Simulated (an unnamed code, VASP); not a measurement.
**Two plane-wave programs on GaN**

INCAR

```
PREC = Accurate
ENCUT = 520
EDIFF = 1E-6
ISMEAR = 0
SIGMA = 0.04
LREAL = F
LASPH = T
NELM = 120
ALGO = Normal
ISIF = 2
LWAVE = F
LCHARG = F
LDIPOL = T
IDIPOL = 3
DIPOL = 0.5 0.5 0.654
GGA = PS
NBANDS = 16
GGA_COMPAT = F
NELMDL = -8
```

The input KPOINTS:

```
regular mesh
0
Gamma
  12 12 1
```

The input POSCAR:

```
GaN
1.0
    3.2384901251      0.0000000000      0.0000000000
   -1.6192450626      2.8046147182      0.0000000000
    0.0000000000      0.0000000000     21.5600000000
Ga N
1 1
Direct
    0.3333333333      0.6666666667      0.6542400083
    0.0000000000      0.0000000000      0.6546255192
```

Input for the unnamed code:

```yaml
crystal:
  lattice:
    - [3.2384901251, 0.0, 0.0]
    - [-1.6192450626, 2.8046147182, 0.0]
    - [0.0, 0.0, 21.56]
  atoms:
    - { symbol: Ga, position: [0.3333333333, 0.6666666667, 0.6542400083] }
    - { symbol: "N", position: [0.0, 0.0, 0.6546255192] }
basis:
  ecutwfc: 420
kpoints:
  mp_grid: { grid: [12, 12, 1] }
hamiltonian:
  xc: pbesol
  pseudopotentials: { kind: paw, paw: { folder: soft_1 } }
scf:
  occupations: { method: gaussian, width: 0.04 }
  n_extra_bands: 6
  max_iter: 160
output:
  forces: true
  eigenvalues: true
  write_density: true
  write_potential: true
  elf: true
  volumetric_format: npy
efield:
  axis: 3
  dipole_correction: true
```

Alike in both runs: task single point; functional PBEsol; k mesh 12 × 12 × 1; occupations gaussian, width 0.04 eV; no spin polarisation.

```csv
,VASP,unnamed code
version,VASP 6.6.1,unnamed code
potentials or method,"VASP PAW PBE potentials, release 64 (Ga_d, N), cutoff 520 eV","scalar-relativistic, plane waves, PAW"
valence electrons in the cell,18,18
```

|  | VASP | unnamed code | unnamed code less VASP |
| --- | --- | --- | --- |
| gap on the k mesh at the Fermi level (eV) | 2.02 | 2.01 | -0.006 |
| least direct gap on the mesh (eV) | 2.40 | 2.39 | -0.013 |
| rms of the force components (eV/Å) | 0.019 | 0.019 | +0.0001 |

VASP's potentials were made for PBE, not for PBEsol, and the unnamed code warns of the same on its side. Atom by atom the forces differ by 0.000 eV/Å (rms over components).

Run times:

- unnamed code: 2.1 s of wall time on 2 threads of an Intel Xeon 6975P-C (Granite Rapids), started by `dft run input.yaml --threads 2 --pin off --max-ram 5120MiB --backend cpu --events-out ev --progress --plain --runs-dir out`.

Each run was timed once on a shared host, so it is rough. A time includes anything else that the run computed. The unnamed code was a development build. These times show the scale of the cost.
